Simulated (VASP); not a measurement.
## Hf2Mg: single point with PBE

Crystal: Hf2Mg.

```
Mg Hf
1.0
     5.06153    0.00000    0.00000
    -2.53077    4.38342    0.00000
     0.00000    0.00000    2.96938
Mg Hf
1 2
Direct
  0.00000 0.00000 0.00000
  0.33333 0.66667 0.50000
  0.66667 0.33333 0.50000
```

```yaml
Program: VASP 6.6.1
Task: single point
Functional: PBE
Potentials_or_basis: VASP PAW PBE potentials, release 64 (Mg, Hf_pv)
Cutoff: 600 eV
k_mesh: 6 × 6 × 6
Occupations: gaussian, width 0.1 eV
Spin: no spin polarisation
Dipole_correction: no
Further_INCAR_settings: ALGO = Normal; EDIFF = 1e-06; NBANDS = 18
```

```
Pressure               : -0.2 GPa
Band gap on the k mesh : zero (bands 11 and 12 overlap by 1.05 eV)
```

Stress tensor (GPa, compression positive):
```
-0.12  0.00  0.00
 0.00 -0.12  0.00
 0.00  0.00 -0.25
```

Levels at points of the mesh, in eV from the Fermi level:
| k point | band 7 | band 8 | band 9 | band 10 | band 11 | band 12 | band 13 | band 14 | band 15 | band 16 |
| --- | --- | --- | --- | --- | --- | --- | --- | --- | --- | --- |
| (0.00, 0.00, 0.00) | -6.90 | -1.49 | -1.26 | -1.26 | -0.87 | 0.41 | 0.41 | 3.32 | 3.59 | 3.59 |
| (0.50, 0.00, 0.00) | -4.76 | -4.38 | -2.62 | -0.70 | -0.49 | -0.09 | 0.36 | 2.99 | 3.28 | 3.67 |
| (0.00, 0.00, 0.50) | -3.39 | -1.50 | -1.50 | -1.25 | 0.77 | 0.77 | 0.94 | 0.94 | 2.04 | 2.04 |
| (0.50, 0.00, 0.50) | -2.57 | -2.17 | -1.12 | -1.10 | -0.82 | 0.28 | 0.57 | 2.38 | 4.27 | 4.46 |

Wall time 22 s on 1 thread of Intel Xeon 8481C (shared host), peak memory 0.21 GiB.

Caveat: spin-orbit coupling is left out, which moves the levels of the heavy elements.
